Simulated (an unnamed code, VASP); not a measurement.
One calculation of GaN, two programs

```
CELL_PARAMETERS angstrom
3.25912 0.00000 0.00000
-1.62956 2.82248 0.00000
0.00000 0.00000 21.32000
ATOMIC_POSITIONS crystal
Ga 0.33333 0.66667 0.64109
N 0.00000 0.00000 0.64328
```

Alike in both runs: task single point; functional PBE; dispersion D3(BJ); k mesh 12 × 12 × 1; occupations gaussian, width 0.04 eV; no spin polarisation.

```csv
,VASP,unnamed code
version,VASP 6.6.1,unnamed code
potentials or method,"VASP PAW PBE potentials, release 64 (Ga_d, N), cutoff 520 eV","scalar-relativistic, plane waves, PAW"
valence electrons in the cell,18,18
```

```csv
,VASP,unnamed code,unnamed code less VASP
gap on the k mesh at the Fermi level (eV),1.88,1.89,+0.001
least direct gap on the mesh (eV),2.29,2.28,-0.009
rms of the force components (eV/Å),0.100,0.099,-0.0007
```

Atom by atom the forces differ by 0.001 eV/Å (rms over components). The unnamed code's warnings: xc potential rough in thin density.

Time and hardware:

|  | VASP | unnamed code |
| --- | --- | --- |
| wall time | not given | 5.5 s |
| run on | 1 core | 2 threads |
| processor | AMD EPYC 7R43 (Zen 3) | Intel Xeon Platinum 8488C (Sapphire Rapids) |
| launch command | `mpirun -np 1 vasp_std > vasp.out` | `dft run input.yaml --threads 2 --pin off --max-ram 5120MiB --backend cpu --events-out ev --progress --plain --runs-dir out` |

Each run was timed once on a shared host, so it is rough. A time includes anything else that the run computed. The unnamed code was a development build. These times show the scale of the cost.
